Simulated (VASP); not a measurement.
# TiO2 (I4_1/amd) in VASP: a series of runs, part 2 of 3

VASP 6.6.1.

## (3) Single point, PBE (10.61 Å³/atom)

This run uses another cell than the first one, of 10.61 Å³/atom.

INCAR reads:

```
  PREC = Accurate
  ENCUT = 520
  EDIFF = 1E-7
  ISMEAR = 0
  SIGMA = 0.02
  LREAL = F
  LASPH = T
  NELM = 80
  ALGO = Normal
  ISIF = 2
  LWAVE = F
  LCHARG = F
  GGA = PE
  NBANDS = 33
```

KPOINTS reads:

```
regular mesh
0
Gamma
  10 10 10
```

POSCAR reads:

```
TiO2
1.0
   -1.8778558106      1.8778558106      4.5149509088
    1.8778558106     -1.8778558106      4.5149509088
    1.8778558106      1.8778558106     -4.5149509088
Ti O
2 4
Direct
    0.0000000000      0.0000000000      0.0000000000
    0.7500000000      0.2500000000      0.5000000000
    0.2159550233      0.2159550233      0.0000000000
    0.9659550233      0.4659550233      0.5000000000
    0.5340449767      0.0340449767      0.5000000000
    0.7840449767      0.7840449767      0.0000000000
```

Potentials or basis: VASP PAW PBE potentials, release 64 (Ti_sv, O).

Launch:

```bash
$ cat potpaw_PBE.64/Ti_sv/POTCAR potpaw_PBE.64/O/POTCAR > POTCAR
$ mpirun -np 1 vasp_std > vasp.out
```

OUTCAR:

```text
PREC = Accurate
   ENCUT = 520
   EDIFF = 1E-7
   ISMEAR = 0
   LREAL = F
   LASPH = T
   NELM = 80
   ISIF = 2
   GGA = PE

 ion  position               nearest neighbor table
   1  0.000  0.000  0.000-   5 1.90   4 1.90   5 1.90   4 1.90   3 1.95   6 1.95
   2  0.750  0.250  0.500-   6 1.90   3 1.90   6 1.90   3 1.90   4 1.95   5 1.95
   3  0.216  0.216  0.000-   2 1.90   2 1.90   1 1.95
   4  0.966  0.466  0.500-   1 1.90   1 1.90   2 1.95
   5  0.534  0.034  0.500-   1 1.90   1 1.90   2 1.95
   6  0.784  0.784  0.000-   2 1.90   2 1.90   1 1.95

  LATTYP: Found a body centered tetragonal cell.
 ALAT       =     3.7557116212
 C/A-ratio  =     2.4043118131

  Lattice vectors:

 A1 = (  -1.8778558106,   1.8778558106,   4.5149509088)
 A2 = (   1.8778558106,  -1.8778558106,   4.5149509088)
 A3 = (   1.8778558106,   1.8778558106,  -4.5149509088)

Analysis of symmetry for initial positions (statically):
=====================================================================
 Subroutine PRICEL returns:
 Original cell was already a primitive cell.

 Routine SETGRP: Setting up the symmetry group for a
[... 174 lines left out ...]
  free energy    TOTEN  =       -53.49469494 eV

  energy without entropy =      -53.49469494  energy(sigma->0) =      -53.49469494

 E-fermi :   4.2750     XC(G=0): -11.1267

 val. band max:        4.1359535290   @ k =   0.5000   0.5000   0.0000
 cond. band min:       6.0960038514   @ k =   0.0000   0.0000   0.0000
 fundamental gap:      1.9600503223
 Fermi energy:         4.2750270925

 k-point     1 :       0.0000    0.0000    0.0000
  band No.  band energies     occupation
      1     -52.2046      2.00000
      2     -52.1136      2.00000
      3     -28.7537      2.00000
      4     -28.4707      2.00000
      5     -28.4707      2.00000
      6     -28.3663      2.00000
[... 853 lines left out ...]
     32      11.1046      0.00000
     33      12.0502      0.00000

 [... further k-points ...]
[... 5 lines left out ...]
  --------------------------------------------------------------------------------------
  -------------------------------------------------------------------------------------
  Total        7.4839560      7.4839560      7.5093505      0.0000000      0.0000000      0.0000000
  in kB      188.2800485    188.2800485    188.9189183      0.0000000      0.0000000      0.0000000
  external PRESSURE =     188.4930051 kB  Pullay stress =       0.0000000 kB

 VOLUME and BASIS-vectors are now :
 -----------------------------------------------------------------------------
  energy-cutoff  :      520.00
  volume of cell :       63.69
      direct lattice vectors                 reciprocal lattice vectors
    -1.877855811  1.877855811  4.514950909     0.000000000  0.266261125  0.110743175
     1.877855811 -1.877855811  4.514950909     0.266261125  0.000000000  0.110743175
     1.877855811  1.877855811 -4.514950909     0.266261125  0.266261125  0.000000000

 POSITION                                       TOTAL-FORCE (eV/Angst)
 -----------------------------------------------------------------------------------
      0.00000      0.00000      0.00000        -0.000000     -0.000000     -0.000000
     -0.00000      1.87786      2.25748        -0.000000     -0.000000     -0.000000
      0.00000      0.00000      1.95005        -0.000000      0.000000      0.030753
      0.00000      1.87786      4.20753         0.000000     -0.000000      0.030753
      0.00000      1.87786      0.30742         0.000000     -0.000000     -0.030753
      0.00000      0.00000      7.07985        -0.000000      0.000000     -0.030753
 -----------------------------------------------------------------------------------
    total drift:                               -0.000000     -0.000000     -0.000000

  FREE ENERGIE OF THE ION-ELECTRON SYSTEM (eV)
  ---------------------------------------------------
  free  energy   TOTEN  =       -53.4946949371 eV

  energy  without entropy=      -53.4946949371  energy(sigma->0) =      -53.49469494
```

OSZICAR:

```text
N       E                     dE             d eps       ncg     rms          rms(c)
DAV:   1     0.664010677305E+03    0.66401E+03   -0.24271E+04  6732   0.172E+03
DAV:   2     0.276108202392E+02   -0.63640E+03   -0.59009E+03  7370   0.512E+02
DAV:   3    -0.647855861762E+02   -0.92396E+02   -0.90800E+02  9053   0.191E+02
DAV:   4    -0.698199830080E+02   -0.50344E+01   -0.50235E+01 10030   0.422E+01
DAV:   5    -0.699914716711E+02   -0.17149E+00   -0.17147E+00  8712   0.634E+00    0.342E+01
DAV:   6    -0.534792116578E+02    0.16512E+02   -0.72376E+01  9428   0.904E+01    0.106E+01
DAV:   7    -0.536196401867E+02   -0.14043E+00   -0.12911E+01  8803   0.308E+01    0.103E+01
DAV:   8    -0.534816964902E+02    0.13794E+00   -0.56227E-01  9095   0.730E+00    0.611E+00
DAV:   9    -0.535260293218E+02   -0.44333E-01   -0.51633E-01  9219   0.751E+00    0.196E+00
DAV:  10    -0.535002800459E+02    0.25749E-01   -0.15449E-01  8929   0.461E+00    0.806E-01
DAV:  11    -0.534947371343E+02    0.55429E-02   -0.22849E-02  9387   0.100E+00    0.156E-01
DAV:  12    -0.534947752057E+02   -0.38071E-04   -0.67175E-04  8588   0.284E-01    0.879E-02
DAV:  13    -0.534947186369E+02    0.56569E-04   -0.53262E-04  8735   0.309E-01    0.420E-02
DAV:  14    -0.534946934934E+02    0.25144E-04   -0.69044E-05  9452   0.824E-02    0.501E-03
DAV:  15    -0.534946946463E+02   -0.11529E-05   -0.68758E-06  9137   0.175E-02    0.400E-03
DAV:  16    -0.534946949098E+02   -0.26356E-06   -0.67698E-07  8750   0.847E-03    0.413E-03
DAV:  17    -0.534946949371E+02   -0.27278E-07   -0.28695E-07  6923   0.727E-03
   1 F= -.53494695E+02 E0= -.53494695E+02  d E =-.451397E-25
```

stdout:

```text
POSCAR found type information on POSCAR TiO
 POSCAR found :  2 types and       6 ions
 scaLAPACK will be used
 LDA part: xc-table for (Slater+PW92), standard interpolation
 POSCAR, INCAR and KPOINTS ok, starting setup
 FFT: planning ... GRIDC
 FFT: planning ... GRID_SOFT
 FFT: planning ... GRID
 WAVECAR not read
 entering main loop
```

It took 3.5 min on 1 thread of AMD EPYC 9R45 (Zen 5), shared host; peak memory 0.31 GiB.

What came out:

```
Free energy            : -53.4947 eV
Pressure               : 18.8 GPa
Largest force          : 0.031 eV/Å
Band gap on the k mesh : 1.96 eV (least direct gap 2.47 eV)
```

Forces in eV/Å, atoms in the order of the input:
```
Ti   0.000  0.000  0.000
Ti   0.000  0.000  0.000
O    0.000  0.000  0.031
O    0.000  0.000  0.031
O    0.000  0.000 -0.031
O    0.000  0.000 -0.031
```

Levels at points of the mesh, in eV from the valence-band top:
```
           k point  band 21  band 22  band 23  band 24  band 25  band 26  band 27  band 28
(0.00, 0.00, 0.00)    -0.73    -0.73    -0.69    -0.69     1.96     2.92     3.71     3.71
(0.50, 0.00, 0.00)    -2.18    -1.17    -0.96    -0.69     3.28     3.37     3.72     3.94
(0.50, 0.50, 0.00)    -2.41    -2.41     0.00     0.00     3.63     3.63     4.08     4.08
(0.50, 0.50, 0.50)    -1.44    -1.44    -0.30    -0.30     2.42     2.42     3.82     3.82
```

Caveat: the cell stands under pressure.

## (4) Single point, PBE (10.96 Å³/atom)

This run uses another cell than the first one, of 10.96 Å³/atom.

INCAR reads:

```
SYSTEM = TiO2
  PREC = Accurate
  ENCUT = 520
  EDIFF = 1E-7
  ISMEAR = 0
  SIGMA = 0.02
  LREAL = .FALSE.
  LASPH = .TRUE.
  NELM = 80
  ALGO = Normal
  ISIF = 2
  LWAVE = .FALSE.
  LCHARG = .TRUE.
  GGA = PE
  LELF = .TRUE.
  LVHAR = .TRUE.
  NBANDS = 33
```

KPOINTS reads:

```
Automatic mesh
0
G
  10 10 10
  0 0 0
```

POSCAR reads:

```
TiO2
1.0
   -1.8829134581      1.8829134581      4.6387744813
    1.8829134581     -1.8829134581      4.6387744813
    1.8829134581      1.8829134581     -4.6387744813
Ti O
2 4
Direct
    0.0000000000      0.0000000000      0.0000000000
    0.7500000000      0.2500000000      0.5000000000
    0.2120514252      0.2120514252      0.0000000000
    0.9620514252      0.4620514252      0.5000000000
    0.5379485748      0.0379485748      0.5000000000
    0.7879485748      0.7879485748      0.0000000000
```

Potentials or basis: VASP PAW PBE potentials, release 64 (Ti_sv, O).

Launch:

```bash
$ cat potpaw_PBE.64/Ti_sv/POTCAR potpaw_PBE.64/O/POTCAR > POTCAR
$ mpirun -np 1 vasp_std > vasp.out
```

OUTCAR:

```text
SYSTEM = TiO2
   PREC = Accurate
   ENCUT = 520
   EDIFF = 1E-7
   ISMEAR = 0
   LREAL = .FALSE.
   LASPH = .TRUE.
   NELM = 80
   ISIF = 2
   GGA = PE

 ion  position               nearest neighbor table
   1  0.000  0.000  0.000-   5 1.92   4 1.92   5 1.92   4 1.92   3 1.97   6 1.97
   2  0.750  0.250  0.500-   6 1.92   3 1.92   6 1.92   3 1.92   4 1.97   5 1.97
   3  0.212  0.212  0.000-   2 1.92   2 1.92   1 1.97
   4  0.962  0.462  0.500-   1 1.92   1 1.92   2 1.97
   5  0.538  0.038  0.500-   1 1.92   1 1.92   2 1.97
   6  0.788  0.788  0.000-   2 1.92   2 1.92   1 1.97

  LATTYP: Found a body centered tetragonal cell.
 ALAT       =     3.7658269162
 C/A-ratio  =     2.4636153411

  Lattice vectors:

 A1 = (  -1.8829134581,   1.8829134581,   4.6387744813)
 A2 = (   1.8829134581,  -1.8829134581,   4.6387744813)
 A3 = (   1.8829134581,   1.8829134581,  -4.6387744813)

Analysis of symmetry for initial positions (statically):
=====================================================================
 Subroutine PRICEL returns:
 Original cell was already a primitive cell.

 Routine SETGRP: Setting up the symmetry group for a
 body centered tetragonal supercell.

 Subroutine GETGRP returns: Found 16 space group operations
 (whereof  8 operations were pure point group operations)
 out of a pool of 16 trial point group operations.

The static configuration has the point symmetry D_2d.
 The point group associated with its full space group is D_4h.

Analysis of symmetry for dynamics (positions and initial velocities):
=====================================================================
 Subroutine PRICEL returns:
 Original cell was already a primitive cell.

 Routine SETGRP: Setting up the symmetry group for a
 body centered tetragonal supercell.

 Subroutine GETGRP returns: Found 16 space group operations
 (whereof  8 operations were pure point group operations)
 out of a pool of 16 trial point group operations.

[... 125 lines left out ...]
   EFERMI_NEDOS =   21; number of points for ismear=-14 and -15
   IALGO  =     38    algorithm
   IMIX   =      4    mixing-type and parameters
     AMIX     =   0.40;   BMIX     =  1.00
     AMIX_MAG =   1.60;   BMIX_MAG =  1.00
  volume/ion in A,a.u.               =      10.96        73.99
  Fermi-wavevector in a.u.,A,eV,Ry     =   1.473830  2.785134 29.554214  2.172173
  Thomas-Fermi vector in A             =   2.588675
   LORBIT       =      0    0 simple, 1 ext, 2 COOP (PROOUT), +10 PAW based schemes
   GGA     = PE    functional components
   LHFCALC =     F    Hartree Fock is set to
   AEXX    =    0.0000 exact exchange contribution
   IVDW    =     0    specifies the selected vdW correction
   LEPSILON=     F    determine dielectric tensor
   LRPA    =     F    only Hartree local field effects (RPA)
 non-spin polarized calculation
 Gauss-broadening in eV      SIGMA  =   0.02
  energy-cutoff  :      520.00
  volume of cell :       65.78
 maximum number of plane-waves:      1786
   NGX = 19   NGY = 19   NGZ = 19

 number of electron      47.9999997 magnetization

 Free energy of the ion-electron system (eV)
  ---------------------------------------------------
  ext. energy  EPLUGINS =         0.00000000
  ---------------------------------------------------
  free energy    TOTEN  =       -53.69744855 eV

  energy without entropy =      -53.69744855  energy(sigma->0) =      -53.69744855

 E-fermi :   4.0497     XC(G=0): -10.9367

 val. band max:        3.7662472484   @ k =  -0.4000   0.4000   0.0000
 cond. band min:       5.8171737418   @ k =   0.0000   0.0000   0.0000
 fundamental gap:      2.0509264933
 Fermi energy:         4.0497387113

 k-point     1 :       0.0000    0.0000    0.0000
  band No.  band energies     occupation
      1     -52.5871      2.00000
      2     -52.5127      2.00000
      3     -29.0946      2.00000
      4     -28.8330      2.00000
      5     -28.8330      2.00000
      6     -28.7465      2.00000
[... 853 lines left out ...]
     32      10.5300      0.00000
     33      11.4195      0.00000

 [... further k-points ...]
[... 5 lines left out ...]
  --------------------------------------------------------------------------------------
  -------------------------------------------------------------------------------------
  Total        5.0682882      5.0682882      5.0709111      0.0000000      0.0000000      0.0000000
  in kB      123.4377271    123.4377271    123.5016069      0.0000000      0.0000000      0.0000000
  external PRESSURE =     123.4590204 kB  Pullay stress =       0.0000000 kB

 VOLUME and BASIS-vectors are now :
 -----------------------------------------------------------------------------
  energy-cutoff  :      520.00
  volume of cell :       65.78
      direct lattice vectors                 reciprocal lattice vectors
    -1.882913458  1.882913458  4.638774481     0.000000000  0.265545927  0.107787089
     1.882913458 -1.882913458  4.638774481     0.265545927  0.000000000  0.107787089
     1.882913458  1.882913458 -4.638774481     0.265545927  0.265545927  0.000000000

 POSITION                                       TOTAL-FORCE (eV/Angst)
 -----------------------------------------------------------------------------------
      0.00000      0.00000      0.00000        -0.000000     -0.000000      0.000000
      0.00000      1.88291      2.31939        -0.000000     -0.000000      0.000000
      0.00000      0.00000      1.96732         0.000000      0.000000      0.031716
      0.00000      1.88291      4.28670         0.000000      0.000000      0.031716
      0.00000      1.88291      0.35207         0.000000      0.000000     -0.031716
      0.00000      0.00000      7.31023         0.000000      0.000000     -0.031716
 -----------------------------------------------------------------------------------
    total drift:                                0.000000      0.000000     -0.000000

  FREE ENERGIE OF THE ION-ELECTRON SYSTEM (eV)
  ---------------------------------------------------
  free  energy   TOTEN  =       -53.6974485487 eV

  energy  without entropy=      -53.6974485487  energy(sigma->0) =      -53.69744855
```

stdout:

```text
POSCAR found type information on POSCAR TiO
 POSCAR found :  2 types and       6 ions
 scaLAPACK will be used
 LDA part: xc-table for (Slater+PW92), standard interpolation
 POSCAR, INCAR and KPOINTS ok, starting setup
 FFT: planning ... GRIDC
 FFT: planning ... GRID_SOFT
 FFT: planning ... GRID
 WAVECAR not read
 entering main loop
```

It took 3.2 min on 1 thread of AMD EPYC 9R45 (Zen 5), shared host; peak memory 0.32 GiB.

Results:

- Free energy: -53.6974 eV
- Pressure: 12.3 GPa
- Largest force: 0.032 eV/Å
- Band gap on the k mesh: 2.05 eV (least direct gap 2.47 eV)

Forces on the atoms (eV/Å):
```
Ti   0.000  0.000  0.000
Ti   0.000  0.000  0.000
O    0.000  0.000  0.032
O    0.000  0.000  0.032
O    0.000  0.000 -0.032
O    0.000  0.000 -0.032
```

Levels at points of the mesh, in eV from the valence-band top:
```csv
k point,band 21,band 22,band 23,band 24,band 25,band 26,band 27,band 28
"(0.00, 0.00, 0.00)",-0.74,-0.74,-0.57,-0.57,2.05,2.89,3.87,3.87
"(0.50, 0.00, 0.00)",-2.06,-1.07,-0.89,-0.66,3.27,3.49,3.65,3.82
"(0.50, 0.50, 0.00)",-2.24,-2.24,0.00,0.00,3.50,3.50,3.96,3.96
"(0.50, 0.50, 0.50)",-1.35,-1.35,-0.20,-0.20,2.46,2.46,3.81,3.81
```

Caveat: the cell stands under pressure. A k mesh can miss the band edges.

[end of part 2 of 3]
